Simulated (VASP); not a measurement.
# RaH2 (Fm-3m) in VASP: a series of runs

The runs below take RaH2 through single point, with PBEsol.

All numbers are computed with VASP 6.6.1; they aren't measurements. Logs are shortened: lines on timing, memory, paths and dates and some standing lists are left out, and cuts for length are marked.

## 1. The cell of the first run

The structure is cubic, space group Fm-3m (No. 225). The conventional cell has a = 6.883 Å, b = 6.883 Å, c = 6.883 Å, α = 90.00°, β = 90.00°, γ = 90.00°. Ra (site symmetry m-3m) has 8 H at 2.98 Å within 3.9 Å. H (site symmetry -43m) has 4 Ra at 2.98 Å and 6 H at 3.44 Å within 3.9 Å.

## 2. Single point, PBEsol

Contents of INCAR:

```
SYSTEM = RaH2
  ALGO = Normal
  EDIFF = 1E-6
  ENCUT = 500
  GGA = PS
  GGA_COMPAT = .FALSE.
  ISIF = 2
  ISMEAR = 0
  LASPH = .TRUE.
  LCHARG = .FALSE.
  LREAL = .FALSE.
  LWAVE = .FALSE.
  NBANDS = 13
  NELM = 120
  PREC = Accurate
  SIGMA = 0.05
```

Contents of KPOINTS:

```
k-points
0
G
  6 6 6
  0 0 0
```

Contents of POSCAR:

```
RaH2
1.0
    0.0000000000      3.4417009796      3.4417009796
    3.4417009796      0.0000000000      3.4417009796
    3.4417009796      3.4417009796      0.0000000000
Ra H
1 2
Direct
    0.0000000000      0.0000000000      0.0000000000
    0.2500000000      0.2500000000      0.2500000000
    0.7500000000      0.7500000000      0.7500000000
```

Potentials or basis: VASP PAW PBE potentials, release 64 (Ra_sv, H).

The run is started by

```
> cat potpaw_PBE.64/Ra_sv/POTCAR potpaw_PBE.64/H/POTCAR > POTCAR
> mpirun -np 1 vasp_std > vasp.out
```

OUTCAR:

```text
SYSTEM = RaH2
   EDIFF = 1E-6
   ENCUT = 500
   GGA = PS
   ISIF = 2
   ISMEAR = 0
   LASPH = .TRUE.
   LREAL = .FALSE.
   NELM = 120
   PREC = Accurate

 ion  position               nearest neighbor table
   1  0.000  0.000  0.000-
   2  0.250  0.250  0.250-
   3  0.750  0.750  0.750-

  LATTYP: Found a face centered cubic cell.
 ALAT       =     6.8834019592

  Lattice vectors:

 A1 = (   0.0000000000,   3.4417009796,   3.4417009796)
 A2 = (   3.4417009796,   0.0000000000,   3.4417009796)
 A3 = (   3.4417009796,   3.4417009796,   0.0000000000)

Analysis of symmetry for initial positions (statically):
=====================================================================
 Subroutine PRICEL returns:
 Original cell was already a primitive cell.

 Routine SETGRP: Setting up the symmetry group for a
 face centered cubic supercell.

 Subroutine GETGRP returns: Found 48 space group operations
 (whereof 48 operations were pure point group operations)
 out of a pool of 48 trial point group operations.

The static configuration has the point symmetry O_h .

Analysis of symmetry for dynamics (positions and initial velocities):
=====================================================================
 Subroutine PRICEL returns:
 Original cell was already a primitive cell.

 Routine SETGRP: Setting up the symmetry group for a
 face centered cubic supercell.

 Subroutine GETGRP returns: Found 48 space group operations
 (whereof 48 operations were pure point group operations)
 out of a pool of 48 trial point group operations.

The dynamic configuration has the point symmetry O_h .

 Subroutine INISYM returns: Found 48 space group operations
 (whereof 48 operations are pure point group operations),
 and found     1 'primitive' translations

----------------------------------------------------------------------------------------

                                     Primitive cell

  volume of cell :      81.5360

  direct lattice vectors                    reciprocal lattice vectors
     0.000000000  3.441700980  3.441700980    -0.145277002  0.145277002  0.145277002
     3.441700980  0.000000000  3.441700980     0.145277002 -0.145277002  0.145277002
     3.441700980  3.441700980  0.000000000     0.145277002  0.145277002 -0.145277002

  length of vectors
     4.867300203  4.867300203  4.867300203     0.251627149  0.251627149  0.251627149

[... 77 lines left out ...]
   IBRION =     -1    ionic relax: 0-MD 1-quasi-New 2-CG
   NFREE  =      0    steps in history (QN), initial steepest desc. (CG)
   ISIF   =      2    stress and relaxation
   ISYM   =      2    0-nonsym 1-usesym 2-fastsym
   POTIM  = 0.5000    time-step for ionic-motion
   TEBEG  =    0.0;   TEEND  =   0.0 temperature during run
   PSTRESS=    0.0 pullay stress
   NELECT =      12.0000    total number of electrons
   NUPDOWN=      -1.0000    fix difference up-down
   EMIN   =  10.00;   EMAX   =-10.00  energy-range for DOS
[... 5 lines left out ...]
     AMIX     =   0.40;   BMIX     =  1.00
     AMIX_MAG =   1.60;   BMIX_MAG =  1.00
  volume/ion in A,a.u.               =      27.18       183.41
  Fermi-wavevector in a.u.,A,eV,Ry     =   0.864342  1.633369 10.164729  0.747087
  Thomas-Fermi vector in A             =   1.982424
   LORBIT       =      0    0 simple, 1 ext, 2 COOP (PROOUT), +10 PAW based schemes
   GGA     = PS    functional components
   LHFCALC =     F    Hartree Fock is set to
   AEXX    =    0.0000 exact exchange contribution
   IVDW    =     0    specifies the selected vdW correction
   LEPSILON=     F    determine dielectric tensor
   LRPA    =     F    only Hartree local field effects (RPA)
 non-spin polarized calculation
 Gauss-broadening in eV      SIGMA  =   0.05
  energy-cutoff  :      500.00
  volume of cell :       81.54
 maximum number of plane-waves:      2090
   NGX = 17   NGY = 17   NGZ = 17

 number of electron      12.0000001 magnetization

 Free energy of the ion-electron system (eV)
  ---------------------------------------------------
  ext. energy  EPLUGINS =         0.00000000
  ---------------------------------------------------
  free energy    TOTEN  =        -9.09516364 eV

  energy without entropy =       -9.09516364  energy(sigma->0) =       -9.09516364

 E-fermi :   0.4839     XC(G=0):  -7.3630

 val. band max:        0.2589616481   @ k =   0.0000   0.0000   0.0000
 cond. band min:       1.7308424150   @ k =   0.5000   0.5000   0.0000
 fundamental gap:      1.4718807669
 Fermi energy:         0.4838592038

 k-point     1 :       0.0000    0.0000    0.0000
  band No.  band energies     occupation
      1     -28.6914      2.00000
      2     -10.2176      2.00000
      3     -10.2176      2.00000
      4     -10.2176      2.00000
      5      -2.8973      2.00000
      6       0.2590      2.00000
      7       3.9229      0.00000
      8       3.9229      0.00000
      9       3.9229      0.00000
     10       5.8172      0.00000
     11       5.8172      0.00000
     12       7.0360      0.00000
     13       7.8425      0.00000
[... 226 lines left out ...]
  band No.  band energies     occupation
      1     -28.6749      2.00000
      2     -10.5604      2.00000
      3     -10.4211      2.00000
      4     -10.3513      2.00000
      5      -0.9463      2.00000
      6      -0.5365      2.00000
      7       2.2548      0.00000
      8       4.2667      0.00000
      9       6.5591      0.00000
     10       6.9027      0.00000
     11       7.0527      0.00000
     12       7.1794      0.00000
     13       8.6369      0.00000

------------------------ aborting loop because EDIFF is reached ----------------------------------------

  FORCE on cell =-STRESS in cart. coord.  units (eV):
  Direction    XX          YY          ZZ          XY          YZ          ZX
  --------------------------------------------------------------------------------------
  -------------------------------------------------------------------------------------
  Total       -1.8950221     -1.8950221     -1.8950221      0.0000000      0.0000000      0.0000000
  in kB      -37.2370665    -37.2370665    -37.2370665      0.0000000      0.0000000      0.0000000
  external PRESSURE =     -37.2370665 kB  Pullay stress =       0.0000000 kB

 VOLUME and BASIS-vectors are now :
 -----------------------------------------------------------------------------
  energy-cutoff  :      500.00
  volume of cell :       81.54
      direct lattice vectors                 reciprocal lattice vectors
     0.000000000  3.441700980  3.441700980    -0.145277002  0.145277002  0.145277002
     3.441700980  0.000000000  3.441700980     0.145277002 -0.145277002  0.145277002
     3.441700980  3.441700980  0.000000000     0.145277002  0.145277002 -0.145277002

 POSITION                                       TOTAL-FORCE (eV/Angst)
 -----------------------------------------------------------------------------------
      0.00000      0.00000      0.00000         0.000000     -0.000000      0.000000
      1.72085      1.72085      1.72085        -0.000000      0.000000     -0.000000
      5.16255      5.16255      5.16255         0.000000      0.000000     -0.000000
 -----------------------------------------------------------------------------------
    total drift:                               -0.000000      0.000000      0.000000

  FREE ENERGIE OF THE ION-ELECTRON SYSTEM (eV)
  ---------------------------------------------------
  free  energy   TOTEN  =        -9.0951636396 eV

  energy  without entropy=       -9.0951636396  energy(sigma->0) =       -9.09516364
```

Wall time 29 s (1 thread of Intel Xeon Platinum 8488C (Sapphire Rapids), shared host); peak memory 0.21 GiB.

What came out:

| Item | Value |
| --- | --- |
| Free energy | -9.0952 eV |
| Pressure | -3.7 GPa |
| Band gap on the k mesh | 1.47 eV (least direct gap 2.06 eV) |

Levels at points of the mesh, in eV from the valence-band top:
```tsv
k point	band 2	band 3	band 4	band 5	band 6	band 7	band 8	band 9	band 10	band 11
(0.00, 0.00, 0.00)	-10.48	-10.48	-10.48	-3.16	0.00	3.66	3.66	3.66	5.56	5.56
(0.50, 0.00, 0.00)	-10.89	-10.53	-10.53	-1.96	-0.52	3.71	3.71	4.64	5.90	6.69
(0.50, 0.50, 0.00)	-10.89	-10.61	-10.61	-1.41	-0.59	1.47	6.12	6.12	6.66	6.83
```

Caveat: the cell stands under tension; the PAW data sets were made with another functional, which shifts forces and pressure a little; spin-orbit coupling is left out, which moves the levels of the heavy elements.

## 3. Single point, PBEsol

This run uses another cell than the first one, of 22.43 Å³/atom.

Contents of INCAR:

```
ALGO     = Normal         # electronic algorithm
EDIFF    = 1E-6           # SCF threshold, eV
ENCUT    = 500            # plane-wave cutoff, eV
GGA      = PS             # functional
GGA_COMPAT= F            
ISIF     = 2              # what is computed and relaxed
ISMEAR   = 0              # smearing method
LASPH    = T              # aspherical terms in the spheres
LCHARG   = F              # write CHGCAR
LREAL    = F              # projectors in reciprocal space
LWAVE    = F              # write WAVECAR
NBANDS   = 13             # bands
NELM     = 120            # most SCF steps
PREC     = Accurate       # precision mode
SIGMA    = 0.05           # smearing width, eV
```

Contents of KPOINTS:

```
k-points
0
Gamma
  9 9 9
```

Contents of POSCAR:

```
RaH2
1.0
    0.0000000000      3.2281081381      3.2281081381
    3.2281081381      0.0000000000      3.2281081381
    3.2281081381      3.2281081381      0.0000000000
Ra H
1 2
Direct
    0.0000000000      0.0000000000      0.0000000000
    0.2500000000      0.2500000000      0.2500000000
    0.7500000000      0.7500000000      0.7500000000
```

Potentials or basis: VASP PAW PBE potentials, release 64 (Ra_sv, H).

The run is started by

```
> cat potpaw_PBE.64/Ra_sv/POTCAR potpaw_PBE.64/H/POTCAR > POTCAR
> mpirun -np 1 vasp_std > vasp.out
```

Run time: 46 s. Hardware: 1 thread of Intel Xeon Platinum 8488C (Sapphire Rapids), shared host; peak memory 0.22 GiB.

Results (log left out):

| Item | Value |
| --- | --- |
| Free energy | -9.2853 eV |
| Pressure | -0.1 GPa |
| Band gap on the k mesh | 1.49 eV (least direct gap 1.73 eV) |

Levels at points of the mesh, in eV from the valence-band top:
| k point | band 4 | band 5 | band 6 | band 7 | band 8 | band 9 |
| --- | --- | --- | --- | --- | --- | --- |
| (0.00, 0.00, 0.00) | -9.84 | -3.49 | 0.00 | 3.91 | 3.91 | 3.91 |

Caveat: the PAW data sets were made with another functional, which shifts forces and pressure a little; spin-orbit coupling is left out, which moves the levels of the heavy elements; an odd mesh through Γ misses points on the zone boundary, where band edges can lie.
